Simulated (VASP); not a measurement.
# SmO2 (P-3m1) in VASP: a series of runs, part 2 of 2

VASP 6.6.1. The steps go on from the part before.

### Step 4. Relaxation of cell and atoms, PBE

INCAR

```
SYSTEM = SmO2
PREC     = Accurate       ! precision mode
ENCUT    = 600            ! plane-wave cutoff, eV
EDIFF    = 1E-7           ! SCF threshold, eV
ISMEAR   = 0              ! smearing method
SIGMA    = 0.1            ! smearing width, eV
LREAL    = .False.        ! projectors in reciprocal space
LASPH    = .True.         ! aspherical terms in the spheres
NELM     = 200            ! most SCF steps
ALGO     = Normal         ! electronic algorithm
ISIF     = 3              ! what is computed and relaxed
LWAVE    = .False.        ! write WAVECAR
LCHARG   = .False.        ! write CHGCAR
GGA      = PE             ! functional
IBRION   = 2              ! ionic algorithm
NSW      = 90             ! ionic steps
EDIFFG   = -0.04          ! ionic threshold
GGA_COMPAT= .False.      
NELMIN   = 4            
LMAXMIX  = 6              ! l up to which the mixer works
```

KPOINTS

```
Automatic mesh
0
Gamma
  6 6 4
  0 0 0
```

POSCAR

```
SmO2
1.0
    3.0469526900      0.0000000000      0.0000000000
   -1.5234763500      2.6387384400      0.0000000000
    0.0000000000      0.0000000000      4.6521846500
Sm O
1 2
Direct
    0.0000000000      0.0000000000      0.0000000000
    0.6666666700      0.3333333300      0.2639000100
    0.3333333300      0.6666666700      0.7360999900
```

Potentials or basis: VASP PAW PBE potentials, release 64 (Sm_3, O), 4f in core.

Started as:

```
cat potpaw_PBE.64/Sm_3/POTCAR potpaw_PBE.64/O/POTCAR > POTCAR
mpirun -np 1 vasp_std > vasp.out
```

OUTCAR:

```text
SYSTEM = SmO2
   PREC = Accurate
   ENCUT = 600
   EDIFF = 1E-7
   ISMEAR = 0
   LREAL = .False.
   LASPH = .True.
   NELM = 200
   ISIF = 3
   GGA = PE
   IBRION = 2
   NSW = 90
   EDIFFG = -0.04
   NELMIN = 4

 ion  position               nearest neighbor table
   1  0.000  0.000  0.000-   2 2.15   3 2.15   2 2.15   3 2.15   2 2.15   3 2.15
   2  0.667  0.333  0.264-   1 2.15   1 2.15   1 2.15
   3  0.333  0.667  0.736-   1 2.15   1 2.15   1 2.15

  LATTYP: Found a hexagonal cell.
 ALAT       =     3.0469526900
 C/A-ratio  =     1.5268319279

  Lattice vectors:

 A1 = (   3.0469526900,   0.0000000000,   0.0000000000)
 A2 = (  -1.5234763500,   2.6387384400,   0.0000000000)
 A3 = (   0.0000000000,   0.0000000000,   4.6521846500)

Analysis of symmetry for initial positions (statically):
=====================================================================
 Subroutine PRICEL returns:
 Original cell was already a primitive cell.

 Routine SETGRP: Setting up the symmetry group for a
 hexagonal supercell.

 Subroutine GETGRP returns: Found 12 space group operations
 (whereof 12 operations were pure point group operations)
 out of a pool of 24 trial point group operations.

The static configuration has the point symmetry D_3d.

Analysis of symmetry for dynamics (positions and initial velocities):
=====================================================================
 Subroutine PRICEL returns:
 Original cell was already a primitive cell.

 Routine SETGRP: Setting up the symmetry group for a
 hexagonal supercell.

 Subroutine GETGRP returns: Found 12 space group operations
 (whereof 12 operations were pure point group operations)
 out of a pool of 24 trial point group operations.

The dynamic configuration has the point symmetry D_3d.

 Subroutine INISYM returns: Found 12 space group operations
 (whereof 12 operations are pure point group operations),
 and found     1 'primitive' translations

----------------------------------------------------------------------------------------

                                     Primitive cell

  volume of cell :      37.4041

  direct lattice vectors                    reciprocal lattice vectors
     3.046952690  0.000000000  0.000000000     0.328196760  0.189484488  0.000000000
    -1.523476350  2.638738440  0.000000000     0.000000000  0.378968974  0.000000000
     0.000000000  0.000000000  4.652184650     0.000000000  0.000000000  0.214952775

  length of vectors
     3.046952690  3.046952698  4.652184650     0.378968975  0.378968974  0.214952775

  position of ions in fractional coordinates (direct lattice)
     0.000000000  0.000000000  0.000000000
     0.666666670  0.333333330  0.263900010
     0.333333330  0.666666670  0.736099990

  ion indices of the primitive-cell ions
   primitive index   ion index
                 1           1
                 2           2
                 3           3

----------------------------------------------------------------------------------------

 KPOINTS: Automatic mesh

Automatic generation of k-mesh.
 Grid dimensions read from file:
 generate k-points for:    6    6    4

 Generating k-lattice:

  Cartesian coordinates                     Fractional coordinates (reciprocal lattice)
     0.054699460  0.031580748  0.000000000     0.166666667  0.000000000  0.000000000
     0.000000000  0.063161496  0.000000000     0.000000000  0.166666667  0.000000000
     0.000000000  0.000000000  0.053738194     0.000000000  0.000000000  0.250000000

  Length of vectors
     0.063161496  0.063161496  0.053738194

  Shift w.r.t. Gamma in fractional coordinates (k-lattice)
     0.000000000  0.000000000  0.000000000

 Subroutine IBZKPT returns following result:
 ===========================================

 Found     24 irreducible k-points:

 Following reciprocal coordinates:
            Coordinates               Weight
  0.000000  0.000000  0.000000      1.000000
  0.166667  0.000000  0.000000      6.000000
  0.333333  0.000000  0.000000      6.000000
  0.500000  0.000000  0.000000      3.000000
  0.166667  0.166667  0.000000      6.000000
  0.333333  0.166667  0.000000     12.000000
[... 16 lines left out ...]
  0.333333  0.166667  0.500000     12.000000
  0.333333  0.333333  0.500000      2.000000
   k-points           NKPTS =     24   k-points in BZ     NKDIM =     24   number of bands    NBANDS=     15
   number of dos      NEDOS =    301   number of ions     NIONS =      3
   total plane-waves  NPLWV =  23040
   dimension x,y,z NGX =    24 NGY =   24 NGZ =   40
   dimension x,y,z NGXF=    48 NGYF=   48 NGZF=   80
   ions per type =               1   2
   NGX,Y,Z   is equivalent  to a cutoff of  13.09, 13.09, 14.29 a.u.
   NGXF,Y,Z  is equivalent  to a cutoff of  26.19, 26.19, 28.59 a.u.
 SYSTEM =  SmO2
   PREC   = accura    normal or accurate (medium, high low for compatibility)
   ISTART =      0    job   : 0-new  1-cont  2-samecut
   ICHARG =      2    charge: 1-file 2-atom 10-const
   ISPIN  =      1    spin polarized calculation?
   LNONCOLLINEAR =      F non collinear calculations
   LSORBIT =      F    spin-orbit coupling
   LASPH  =      T    aspherical Exc in radial PAW
   ENCUT  =  600.0 eV  44.10 Ry    6.64 a.u.   6.09  6.09  9.29*2*pi/ulx,y,z
   NELM   =    200;   NELMIN=  4; NELMDL= -5     # of ELM steps
   EDIFF  = 0.1E-06   stopping-criterion for ELM
   LREAL  =      F    real-space projection
   EDIFFG = -.4E-01   stopping-criterion for IOM
   NSW    =     90    number of steps for IOM
   IBRION =      2    ionic relax: 0-MD 1-quasi-New 2-CG
   NFREE  =      1    steps in history (QN), initial steepest desc. (CG)
   ISIF   =      3    stress and relaxation
   ISYM   =      2    0-nonsym 1-usesym 2-fastsym
   POTIM  = 0.5000    time-step for ionic-motion
   TEBEG  =    0.0;   TEEND  =   0.0 temperature during run
   PSTRESS=    0.0 pullay stress
   NELECT =      23.0000    total number of electrons
   NUPDOWN=      -1.0000    fix difference up-down
   EMIN   =  10.00;   EMAX   =-10.00  energy-range for DOS
   EFERMI =   0.00;   METHOD = LEGACY
   ISMEAR =     0;   SIGMA  =   0.10  broadening in eV -4-tet -1-fermi 0-gaus
   EFERMI_NEDOS =   21; number of points for ismear=-14 and -15
   IALGO  =     38    algorithm
   IMIX   =      4    mixing-type and parameters
     AMIX     =   0.40;   BMIX     =  1.00
     AMIX_MAG =   1.60;   BMIX_MAG =  1.00
  volume/ion in A,a.u.               =      12.47        84.14
  Fermi-wavevector in a.u.,A,eV,Ry     =   1.392124  2.630732 26.368199  1.938008
  Thomas-Fermi vector in A             =   2.515897
   LORBIT       =      0    0 simple, 1 ext, 2 COOP (PROOUT), +10 PAW based schemes
   GGA     = PE    functional components
   LHFCALC =     F    Hartree Fock is set to
   AEXX    =    0.0000 exact exchange contribution
   IVDW    =     0    specifies the selected vdW correction
   LEPSILON=     F    determine dielectric tensor
   LRPA    =     F    only Hartree local field effects (RPA)
 conjugate gradient relaxation of ions
 non-spin polarized calculation
 Gauss-broadening in eV      SIGMA  =   0.10
  energy-cutoff  :      600.00
  volume of cell :       37.40
 maximum number of plane-waves:      1266
   NGX = 13   NGY = 13   NGZ = 19

--------------------------------------- Ionic step        1  -------------------------------------------

 number of electron      23.0000008 magnetization

 Free energy of the ion-electron system (eV)
  ---------------------------------------------------
  ext. energy  EPLUGINS =         0.00000000
  ---------------------------------------------------
  free energy    TOTEN  =       -18.30740110 eV

  energy without entropy =      -18.28441404  energy(sigma->0) =      -18.29590757

------------------------ aborting loop because EDIFF is reached ----------------------------------------

  FORCE on cell =-STRESS in cart. coord.  units (eV):
  Direction    XX          YY          ZZ          XY          YZ          ZX
  --------------------------------------------------------------------------------------
  -------------------------------------------------------------------------------------
  Total       18.4777374     18.4777375      4.4154068     -0.0000000      0.0000000      0.0000000
  in kB      791.4807817    791.4807855    189.1308219     -0.0000015      0.0000000      0.0000000
  external PRESSURE =     590.6974630 kB  Pullay stress =       0.0000000 kB
[... 1400 lines left out ...]
      2     -18.1776      2.00000
      3     -18.1776      2.00000
      4     -16.9983      2.00000
      5     -13.8465      2.00000
      6     -13.8465      2.00000
      7      -1.4311      2.00000
      8      -1.4311      2.00000
      9      -0.8926      2.00000
     10      -0.0130      2.00000
     11       0.0525      2.00000
     12       0.0525      2.00000
     13       7.8632      0.00000
     14       7.8632      0.00000
     15       8.3131      0.00000

[... ionic steps 4 to 8 ...]

--------------------------------------- Ionic step        9  -------------------------------------------

 number of electron      22.9999988 magnetization

------------------------ aborting loop because EDIFF is reached ----------------------------------------
[... 69 lines left out ...]
--------------------------------------- Ionic step       11  -------------------------------------------

 number of electron      22.9999982 magnetization

 Free energy of the ion-electron system (eV)
  ---------------------------------------------------
  ext. energy  EPLUGINS =         0.00000000
  ---------------------------------------------------
  free energy    TOTEN  =       -21.38716729 eV

  energy without entropy =      -21.36291801  energy(sigma->0) =      -21.37504265

 E-fermi :   0.3025     XC(G=0):  -9.9255

 val. band max:        0.2917196106   @ k =   0.5000   0.0000   0.2500
 cond. band min:       0.3266180778   @ k =   0.0000   0.0000   0.0000
 fundamental gap:      0.0348984672
 Fermi energy:         0.3024995190
[... 460 lines left out ...]
  FREE ENERGIE OF THE ION-ELECTRON SYSTEM (eV)
  ---------------------------------------------------
  free  energy   TOTEN  =       -21.3871672884 eV

  energy  without entropy=      -21.3629180054  energy(sigma->0) =      -21.37504265

 reached required accuracy - stopping structural energy minimisation
```

It took 72 s on 1 thread of AMD EPYC 9R45 (Zen 5), shared host; peak memory 0.15 GiB.

Results:

| Item | Value |
| --- | --- |
| Free energy | -21.3872 eV |
| Relaxed volume | 16.16 Å³/atom |
| Relaxed cell | a = 3.675 Å, b = 3.675 Å, c = 4.144 Å, α = 90.00°, β = 90.00°, γ = 120.00° |
| Space group after relaxing (to 0.1 Å) | P-3m1 (No. 164) |
| Energy gained by relaxing | 1026.6 meV/atom |
| Ionic steps | 11 |
| Pressure after relaxing | 0.1 GPa |
| Largest force after relaxing | 0.011 eV/Å |
| Band gap on the k mesh | zero (an odd number of electrons rules out a gap without spin polarisation) |

Forces in eV/Å, atoms in the order of the input:
```
Sm   0.000  0.000  0.000
O    0.000  0.000 -0.011
O    0.000  0.000  0.011
```

Step by step:
| step | energy change (eV) | largest force (eV/Å) | pressure (GPa) | volume (Å³) |
| --- | --- | --- | --- | --- |
| 1 | 0.0000 | 1.6511 | 59.07 | 37.40 |
| 2 | -0.6676 | 3.0235 | -23.26 | 67.40 |
| 3 | -2.3204 | 2.1305 | -4.40 | 50.88 |
| 4 | -2.3228 | 2.0876 | -3.70 | 50.57 |
| 5 | -2.9228 | 1.0753 | -4.11 | 50.55 |
| 6 | -3.0395 | 0.4765 | -5.14 | 50.27 |
| 7 | -3.0282 | 0.3933 | 7.02 | 46.42 |
| 8 | -3.0784 | 0.0954 | 0.09 | 48.42 |
| 9 | -3.0784 | 0.0872 | 0.21 | 48.38 |
| 10 | -3.0793 | 0.0540 | 0.17 | 48.42 |
| 11 | -3.0798 | 0.0110 | 0.13 | 48.47 |

Final structure:
```yaml
crystal:
  lattice:
    - [3.67536, 0.00000, 0.00000]
    - [-1.83768, 3.18296, 0.00000]
    - [0.00000, 0.00000, 4.14362]
  atoms:
    - { symbol: Sm, position: [0.00000, 0.00000, 0.00000] }
    - { symbol: O, position: [0.66667, 0.33333, 0.23733] }
    - { symbol: O, position: [0.33333, 0.66667, 0.76267] }
```

Caveat: the k points lie up to 0.38 Å⁻¹ apart in the final cell, too coarse for converged energies and pressures of a metal; the volume moved by over 15 % at a fixed basis, so the end points are rough; spin-orbit coupling is left out, which moves the levels of the heavy elements; the 4f electrons are frozen in the core, so they carry no moment and show no levels; an odd number of electrons without spin polarisation forces a metal; a magnetic or distorted state may lie lower; the run has no spin polarisation.

### Step 5. Single point, PBE

This run uses another cell than the first one, of 16.63 Å³/atom.

INCAR

```
SYSTEM = SmO2
PREC = Accurate
ENCUT = 600
EDIFF = 1E-6
ISMEAR = 0
SIGMA = 0.1
LREAL = .False.
LASPH = .True.
NELM = 200
ALGO = Normal
ISIF = 2
LWAVE = .False.
LCHARG = .False.
GGA = PE
NBANDS = 18
GGA_COMPAT = .False.
LMAXMIX = 6
```

KPOINTS

```
Automatic mesh
0
Gamma
  12 12 12
  0 0 0
```

POSCAR

```
SmO2
1.0
    3.6836883264      0.0000000000      0.0000000000
   -1.8418441632      3.1901676703      0.0000000000
    0.0000000000      0.0000000000      4.2463979322
Sm O
1 2
Direct
    0.0000000000      0.0000000000      0.0000000000
    0.6666666667      0.3333333333      0.2285830484
    0.3333333333      0.6666666667      0.7714169516
```

Started as:

```
cat potpaw_PBE.64/Sm_3/POTCAR potpaw_PBE.64/O/POTCAR > POTCAR
mpirun -np 1 vasp_std > vasp.out
```

Run time: 92 s. Hardware: 1 thread of AMD EPYC 9R45 (Zen 5), shared host; peak memory 0.29 GiB.

The run converged. Its results:

```yaml
Free_energy: -21.4314 eV
Pressure: 0.9 GPa
Largest_force: 0.084 eV/Å
Band_gap_on_the_k_mesh: zero (an odd number of electrons rules out a gap without spin polarisation)
```

Forces in eV/Å, atoms in the order of the input:
```
Sm   0.000  0.000  0.000
O    0.000  0.000  0.084
O    0.000  0.000 -0.084
```

Stress tensor (GPa, compression positive):
```
1.26 0.00 0.00
0.00 1.26 0.00
0.00 0.00 0.27
```

Levels at points of the mesh, in eV from the Fermi level:
| k point | band 10 | band 11 | band 12 | band 13 | band 14 | band 15 |
| --- | --- | --- | --- | --- | --- | --- |
| (0.00, 0.00, 0.00) | 0.04 | 0.04 | 0.22 | 5.00 | 6.61 | 6.61 |
| (0.50, 0.00, 0.00) | -0.72 | -0.60 | -0.33 | 4.86 | 6.02 | 8.02 |
| (0.00, 0.00, 0.50) | -1.20 | -0.21 | -0.21 | 6.11 | 6.11 | 7.92 |
| (0.50, 0.00, 0.50) | -0.30 | -0.23 | 0.21 | 6.34 | 7.42 | 7.76 |

Caveat: spin-orbit coupling is left out, which moves the levels of the heavy elements; the 4f electrons are frozen in the core, so they carry no moment and show no levels; an odd number of electrons without spin polarisation forces a metal; a magnetic or distorted state may lie lower; the run has no spin polarisation.

### Step 6. Summary

```tsv
task	cell	k mesh	gap on the mesh (eV)	pressure (GPa)	largest force (eV/Å)
single point	a = 3.047, b = 3.047, c = 4.652 Å, angles 90.0, 90.0, 120.0°, 3 atoms, atomic positions A	6 × 6 × 4	none	59.1	1.65
single point	a = 3.686, b = 3.686, c = 4.235 Å, angles 90.0, 90.0, 120.0°, 3 atoms, atomic positions B	6 × 6 × 4	none	0.7	0.06
relaxation of cell and atoms	relaxed from a = 3.047, b = 3.047, c = 4.652 Å, angles 90.0, 90.0, 120.0°, 3 atoms, atomic positions A	6 × 6 × 4	none	0.1	0.01
single point	a = 3.684, b = 3.684, c = 4.246 Å, angles 90.0, 90.0, 120.0°, 3 atoms, atomic positions C	12 × 12 × 12	none	0.9	0.08
```

Alike in all rows: level PBE; potentials or basis VASP PAW PBE potentials, release 64 (Sm_3, O), 4f in core; no spin polarisation; cutoff (eV) 600; smearing gaussian 0.1 eV.

Caveats: some runs use coarse meshes; spin-orbit coupling is left out, which moves the levels of the heavy elements; the 4f electrons are frozen in the core, so they carry no moment and show no levels; an odd number of electrons without spin polarisation forces a metal; a magnetic or distorted state may lie lower; the run has no spin polarisation; the volume moved by over 15 % at a fixed basis, so the end points are rough (at least some runs).

Absolute energies hang on the potentials; compare differences alone.

The gap in the log of VASP goes by the Fermi energy; the results here count the filled bands.